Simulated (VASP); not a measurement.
# MgO (Fm-3m) in VASP: G0W0 quasiparticle levels with PBE

Aim: the G0W0 quasiparticle levels of MgO with PBE.

Everything below comes from runs of VASP 6.6.1. Logs are shortened: lines on timing, memory, paths and dates and some standing lists are left out, and cuts for length are marked.

### Step 1. The cell of the first run

It takes space group Fm-3m (No. 225, cubic). Conventional cell: a = 4.204 Å, b = 4.204 Å, c = 4.204 Å, α = 90.00°, β = 90.00°, γ = 90.00°. Within 2.8 Å of Mg (site symmetry m-3m) lie 6 O at 2.10 Å. O (site symmetry m-3m) has 6 Mg at 2.10 Å within 2.8 Å.

### Step 2. G0W0 quasiparticle levels, PBE

Contents of POSCAR:

```
MgO
1.0
    0.0000000000      2.1021674155      2.1021674155
    2.1021674155      0.0000000000      2.1021674155
    2.1021674155      2.1021674155      0.0000000000
Mg O
1 1
Direct
    0.0000000000      0.0000000000      0.0000000000
    0.5000000000      0.5000000000      0.5000000000
```

Contents of INCAR.step1:

```
SYSTEM = MgO
PREC = Accurate
ENCUT = 500
EDIFF = 1E-8
ISMEAR = 0
SIGMA = 0.01
LREAL = .False.
LASPH = .True.
NELM = 100
ALGO = Normal
LWAVE = .True.
LCHARG = .False.
GGA = PE
```

Contents of INCAR.step2:

```
SYSTEM = MgO
PREC = Accurate
ENCUT = 500
EDIFF = 1E-8
ISMEAR = 0
SIGMA = 0.01
LREAL = .False.
LASPH = .True.
NELM = 1
ALGO = Exact
LWAVE = .True.
LCHARG = .False.
GGA = PE
NBANDS = 34
LOPTICS = .True.
ISTART = 1
```

Contents of INCAR.step3:

```
SYSTEM = MgO
PREC = Accurate
ENCUT = 500
EDIFF = 1E-8
ISMEAR = 0
SIGMA = 0.01
LREAL = .False.
LASPH = .True.
ALGO = EVGW0
LWAVE = .False.
LCHARG = .False.
GGA = PE
NELMGW = 1
NBANDS = 34
ENCUTGW = 150.0
NOMEGA = 96
PRECFOCK = Fast
ISTART = 1
NBANDSGW = 12
OMEGAMAX = 20
```

Contents of KPOINTS:

```
regular mesh
0
Gamma
  8 8 8
  0 0 0
```

Potentials or basis: VASP PAW PBE potentials, release 64 (Mg_GW, O_GW).

Command:

```
$ cat potpaw_PBE.64/Mg_GW/POTCAR potpaw_PBE.64/O_GW/POTCAR > POTCAR
$ cp INCAR.step1 INCAR
$ mpirun -np 1 vasp_std > vasp.out
$ cp INCAR.step2 INCAR
$ mpirun -np 1 vasp_std > vasp.out
$ cp INCAR.step3 INCAR
$ mpirun -np 1 vasp_std > vasp.out
```

OUTCAR:

```text
SYSTEM = MgO
   PREC = Accurate
   ENCUT = 500
   EDIFF = 1E-8
   ISMEAR = 0
   LREAL = .False.
   LASPH = .True.
   GGA = PE
   NELMGW = 1
   ENCUTGW = 150.0
   PRECFOCK = Fast
   ISTART = 1

 ion  position               nearest neighbor table
   1  0.000  0.000  0.000-   2 2.10   2 2.10   2 2.10   2 2.10   2 2.10   2 2.10
   2  0.500  0.500  0.500-   1 2.10   1 2.10   1 2.10   1 2.10   1 2.10   1 2.10

  LATTYP: Found a face centered cubic cell.
 ALAT       =     4.2043348310

  Lattice vectors:

 A1 = (   0.0000000000,   2.1021674155,   2.1021674155)
 A2 = (   2.1021674155,   0.0000000000,   2.1021674155)
 A3 = (   2.1021674155,   2.1021674155,   0.0000000000)

Analysis of symmetry for initial positions (statically):
=====================================================================
 Subroutine PRICEL returns:
 Original cell was already a primitive cell.

 Routine SETGRP: Setting up the symmetry group for a
 face centered cubic supercell.

 Subroutine GETGRP returns: Found 48 space group operations
 (whereof 48 operations were pure point group operations)
 out of a pool of 48 trial point group operations.

The static configuration has the point symmetry O_h .

Analysis of symmetry for dynamics (positions and initial velocities):
=====================================================================
 Subroutine PRICEL returns:
 Original cell was already a primitive cell.

 Routine SETGRP: Setting up the symmetry group for a
 face centered cubic supercell.

 Subroutine GETGRP returns: Found 48 space group operations
 (whereof 48 operations were pure point group operations)
 out of a pool of 48 trial point group operations.

The dynamic configuration has the point symmetry O_h .

 Subroutine INISYM returns: Found 48 space group operations
 (whereof 48 operations are pure point group operations),
 and found     1 'primitive' translations

----------------------------------------------------------------------------------------

                                     Primitive cell

  volume of cell :      18.5794

  direct lattice vectors                    reciprocal lattice vectors
     0.000000000  2.102167415  2.102167415    -0.237849753  0.237849753  0.237849753
     2.102167415  0.000000000  2.102167415     0.237849753 -0.237849753  0.237849753
     2.102167415  2.102167415  0.000000000     0.237849753  0.237849753 -0.237849753

  length of vectors
     2.972913669  2.972913669  2.972913669     0.411967856  0.411967856  0.411967856

  position of ions in fractional coordinates (direct lattice)
     0.000000000  0.000000000  0.000000000
     0.500000000  0.500000000  0.500000000

  ion indices of the primitive-cell ions
   primitive index   ion index
                 1           1
                 2           2

----------------------------------------------------------------------------------------

 KPOINTS: regular mesh

Automatic generation of k-mesh.
 Grid dimensions read from file:
 generate k-points for:    8    8    8

 Generating k-lattice:

  Cartesian coordinates                     Fractional coordinates (reciprocal lattice)
    -0.029731219  0.029731219  0.029731219     0.125000000  0.000000000  0.000000000
     0.029731219 -0.029731219  0.029731219     0.000000000  0.125000000  0.000000000
     0.029731219  0.029731219 -0.029731219     0.000000000  0.000000000  0.125000000

  Length of vectors
     0.051495982  0.051495982  0.051495982

  Shift w.r.t. Gamma in fractional coordinates (k-lattice)
     0.000000000  0.000000000  0.000000000

 Subroutine IBZKPT returns following result:
 ===========================================

 Found     29 irreducible k-points:

 Following reciprocal coordinates:
            Coordinates               Weight
  0.000000  0.000000  0.000000      1.000000
  0.125000  0.000000  0.000000      8.000000
  0.250000  0.000000  0.000000      8.000000
  0.375000  0.000000  0.000000      8.000000
  0.500000  0.000000  0.000000      4.000000
  0.125000  0.125000  0.000000      6.000000
[... 16 lines left out ...]
  0.500000  0.250000  0.125000     48.000000
 -0.375000  0.250000  0.125000     24.000000
 [... further k-points ...]
   k-points           NKPTS =     29   k-points in BZ     NKDIM =    512   number of bands    NBANDS=     34
   number of dos      NEDOS =    301   number of ions     NIONS =      2
   total plane-waves  NPLWV =  13824
   dimension x,y,z NGX =    24 NGY =   24 NGZ =   24
   dimension x,y,z NGXF=    48 NGYF=   48 NGZF=   48
   ions per type =               1   1
   NGX,Y,Z   is equivalent  to a cutoff of  13.42, 13.42, 13.42 a.u.
   NGXF,Y,Z  is equivalent  to a cutoff of  26.84, 26.84, 26.84 a.u.
 SYSTEM =  MgO
   PREC   = accura    normal or accurate (medium, high low for compatibility)
   ISTART =      1    job   : 0-new  1-cont  2-samecut
   ICHARG =      0    charge: 1-file 2-atom 10-const
   ISPIN  =      1    spin polarized calculation?
   LNONCOLLINEAR =      F non collinear calculations
   LSORBIT =      F    spin-orbit coupling
   LASPH  =      T    aspherical Exc in radial PAW
   ENCUT  =  500.0 eV  36.75 Ry    6.06 a.u.   5.42  5.42  5.42*2*pi/ulx,y,z
   NELM   =     60;   NELMIN=  2; NELMDL=  0     # of ELM steps
   EDIFF  = 0.1E-07   stopping-criterion for ELM
   LREAL  =      F    real-space projection
   EDIFFG = 0.1E-06   stopping-criterion for IOM
   NSW    =      0    number of steps for IOM
   IBRION =     -1    ionic relax: 0-MD 1-quasi-New 2-CG
   NFREE  =      0    steps in history (QN), initial steepest desc. (CG)
   ISIF   =      0    stress and relaxation
   ISYM   =      3    0-nonsym 1-usesym 2-fastsym
   POTIM  = 0.5000    time-step for ionic-motion
   TEBEG  =    0.0;   TEEND  =   0.0 temperature during run
   PSTRESS=    0.0 pullay stress
   NELECT =       8.0000    total number of electrons
   NUPDOWN=      -1.0000    fix difference up-down
   EMIN   =  10.00;   EMAX   =-10.00  energy-range for DOS
   EFERMI =   0.00;   METHOD = LEGACY
   ISMEAR =     0;   SIGMA  =   0.01  broadening in eV -4-tet -1-fermi 0-gaus
   EFERMI_NEDOS =   21; number of points for ismear=-14 and -15
   IALGO  =     38    algorithm
   IMIX   =      4    mixing-type and parameters
     AMIX     =   0.40;   BMIX     =  1.00
     AMIX_MAG =   1.60;   BMIX_MAG =  1.00
  volume/ion in A,a.u.               =       9.29        62.69
  Fermi-wavevector in a.u.,A,eV,Ry     =   1.236216  2.336109 20.792816  1.528229
  Thomas-Fermi vector in A             =   2.370833
   LORBIT       =      0    0 simple, 1 ext, 2 COOP (PROOUT), +10 PAW based schemes
   GGA     = PE    functional components
   LHFCALC =     T    Hartree Fock is set to
   PRECFOCK=fast      Normal, Fast or Accurate (Low or Medium for compatibility)
   ENCUT4O =  -1.0   cutoff for four orbital integrals eV
   NKREDX  =     1    reduce k-point grid by
   NKREDY  =     1    reduce k-point grid by
   NKREDZ  =     1    reduce k-point grid by
   AEXX    =    1.0000 exact exchange contribution
   HFSCREEN=    0.0000 screening length (either q_TF or 0.3 A-1)
   HFSCREENC=   0.0000 screening length for correlation (either q_TF or 0.3 A-1)
   ENCUTFOCK=  -1.0 apply spherical cutoff to Coloumb kernel
   IVDW    =     0    specifies the selected vdW correction
   LEPSILON=     F    determine dielectric tensor
   LRPA    =     F    only Hartree local field effects (RPA)
   LRPAFORCE           =     F    calculate RPA forces
   ENCUTGW             = 150.0    cutoff for response function in eV
   ENCUTGWSOFT         = 120.0    soft cutoff for Coulomb kernel in GW response function in eV
   ENCUTLF             =  -1.0    cutoff for local field effects
   NELMGW              =     1    number of iterations in solving QP/BSE equation
   NELMHF              =     1    number of iterations in the inner HF iteration
   NKREDLFX            =     1    NKREDLFY  =   1   NKREDLFZ  =   1
 non-spin polarized calculation
 Gauss-broadening in eV      SIGMA  =   0.01
  energy-cutoff  :      500.00
  volume of cell :       18.58
 maximum number of plane-waves:       489
 NGX is ok and might be reduce to    24
  NGX = 14; NGY = 14; NGZ = 14
   NGX = 11   NGY = 11   NGZ = 11
 maximum number of plane-waves:        84
 NGX is ok and might be reduce to    14

 QP shifts <psi_nk| G(iteration)W_0 |psi_nk>: iteration 1
 for sc-GW calculations column KS-energies equals QP-energies in previous step
 and V_xc(KS)=  KS-energies - (<T + V_ion + V_H > + <T+V_H+V_ion>^1  + <V_x>^1)

 k-point   1 :       0.0000    0.0000    0.0000
  band No.  KS-energies  QP-energies   sigma(KS)   V_xc(KS)     V^pw_x(r,r')   Z            occupation Imag(sigma)

      1     -14.0735     -15.9627     -20.9539     -18.1205     -29.9078       0.6667       2.0000       1.0798
      2       3.2233       2.1576     -21.0906     -19.7386     -25.2264       0.7883       2.0000       0.0591
      3       3.2233       2.1576     -21.0906     -19.7386     -25.2264       0.7883       2.0000       0.0591
      4       3.2233       2.1576     -21.0906     -19.7386     -25.2264       0.7883       2.0000       0.0591
      5       8.0033       9.3961     -10.5618     -12.2125      -7.4977       0.8438       0.0000      -0.0343
      6      19.0620      20.5217      -7.3119      -9.0659      -3.0977       0.8322       0.0000      -0.0698
      7      19.0620      20.5217      -7.3119      -9.0659      -3.0977       0.8322       0.0000      -0.0698
      8      19.0620      20.5217      -7.3119      -9.0659      -3.0977       0.8322       0.0000      -0.0698
      9      22.9937      23.5585      -7.1959      -7.9373      -1.6847       0.7618       0.0000      -0.3830
     10      24.7750      26.5894      -7.6773      -9.8788      -3.2649       0.8242       0.0000      -0.1343
     11      24.7750      26.5894      -7.6773      -9.8788      -3.2649       0.8242       0.0000      -0.1343
     12      27.3733      29.0288      -7.3953      -9.4963      -1.8751       0.7879       0.0000      -0.4212

 k-point   2 :       0.1250    0.0000    0.0000
  band No.  KS-energies  QP-energies   sigma(KS)   V_xc(KS)     V^pw_x(r,r')   Z            occupation Imag(sigma)

      1     -13.9100     -15.8098     -21.1007     -18.2646     -30.0231       0.6699       2.0000       1.0667
      2       2.2664       1.0649     -19.7924     -18.2644     -23.7932       0.7863       2.0000       0.0607
      3       3.1189       2.0323     -20.9983     -19.6172     -25.1486       0.7868       2.0000       0.0595
      4       3.1189       2.0323     -20.9983     -19.6172     -25.1486       0.7868       2.0000       0.0595
      5       8.9170      10.4088     -11.4029     -13.1867      -8.4140       0.8363       0.0000      -0.0348
      6      17.3788      18.7642      -7.6457      -9.3171      -3.4174       0.8289       0.0000      -0.0673
      7      19.4216      20.9027      -7.4272      -9.2146      -3.1551       0.8286       0.0000      -0.0753
      8      19.4216      20.9027      -7.4272      -9.2146      -3.1551       0.8286       0.0000      -0.0753
      9      23.7675      25.5218      -7.4459      -9.5932      -2.9272       0.8170       0.0000      -0.1357
     10      23.7675      25.5218      -7.4459      -9.5932      -2.9272       0.8170       0.0000      -0.1357
     11      25.1371      26.0155      -7.4842      -8.6052      -1.9242       0.7836       0.0000      -0.5747
     12      27.6290      29.1474      -7.0379      -8.8910      -1.6414       0.8194       0.0000      -0.5628
[... 324 lines left out ...]
      1     -12.7945     -14.7703     -22.2420     -19.4410     -31.0243       0.7054       2.0000       1.0271
      2      -0.5023      -2.1178     -17.6936     -15.5895     -22.0060       0.7678       2.0000       0.0828
      3       1.4857       0.0921     -19.2465     -17.4598     -23.4255       0.7800       2.0000       0.0668
      4       2.3494       1.1105     -20.3036     -18.7211     -24.5227       0.7829       2.0000       0.0627
      5      12.7660      14.4563     -10.6581     -12.7071      -6.9904       0.8250       0.0000      -0.0491
      6      14.9203      16.6851     -10.4661     -12.6276      -6.5081       0.8165       0.0000      -0.0580
      7      17.1876      18.9146      -7.9391     -10.0156      -3.8167       0.8317       0.0000      -0.0599
      8      20.3874      22.1542      -8.4135     -10.6104      -3.8157       0.8042       0.0000      -0.1057
      9      22.9516      24.4875      -8.1356     -10.0545      -3.1938       0.8004       0.0000      -0.2218
     10      25.6907      27.2182      -8.1773     -10.0836      -2.9038       0.8013       0.0000      -0.4203
     11      29.2491      30.7937      -6.9610      -8.8140      -1.6452       0.8335       0.0000      -0.6473
     12      32.1944      34.5465      -9.2480     -11.9627      -3.6377       0.8665       0.0000      -0.9731

 k-point  24 :      -0.3750    0.2500    0.1250
  band No.  KS-energies  QP-energies   sigma(KS)   V_xc(KS)     V^pw_x(r,r')   Z            occupation Imag(sigma)

      1     -12.6251     -14.6061     -22.4424     -19.6572     -31.2181       0.7113       2.0000       1.0227
      2      -0.7988      -2.4598     -17.4255     -15.2539     -21.7767       0.7649       2.0000       0.0862
      3       1.2771      -0.1435     -19.0645     -17.2407     -23.2508       0.7789       2.0000       0.0681
      4       2.2294       0.9687     -20.1986     -18.5870     -24.4267       0.7823       2.0000       0.0632
      5      12.9360      14.5008      -9.8723     -11.7563      -6.1574       0.8306       0.0000      -0.0484
      6      15.4777      17.5293     -11.9912     -14.5571      -7.9138       0.7996       0.0000      -0.0675
      7      16.7592      18.4650      -7.8939      -9.9395      -3.8230       0.8339       0.0000      -0.0569
      8      20.1410      21.8954      -8.3258     -10.4990      -3.7674       0.8073       0.0000      -0.1027
      9      23.8020      25.2467      -7.8707      -9.6653      -2.8572       0.8050       0.0000      -0.3042
     10      25.3442      26.8729      -8.2628     -10.1936      -2.9070       0.7917       0.0000      -0.3835
     11      29.4098      30.9180      -6.9694      -8.7828      -1.6338       0.8317       0.0000      -0.6602
     12      32.0542      34.2980      -8.6681     -11.2985      -3.4432       0.8530       0.0000      -0.7697

 [... further k-points ...]
```

Wall time 2.8 min (1 thread of Intel Xeon 6975P-C (Granite Rapids), shared host); peak memory 0.43 GiB.

Results:

| Quantity | Value |
| --- | --- |
| Quasiparticle gap | 7.24 eV |
| Least direct quasiparticle gap | 7.24 eV |
| Band gap of the starting levels on the mesh | 4.78 eV |
| Least direct gap of the starting levels on the mesh | 4.78 eV |

Caveat: bands, screening cutoff and mesh are small and nothing is extrapolated, so the quasiparticle values aren't converged.
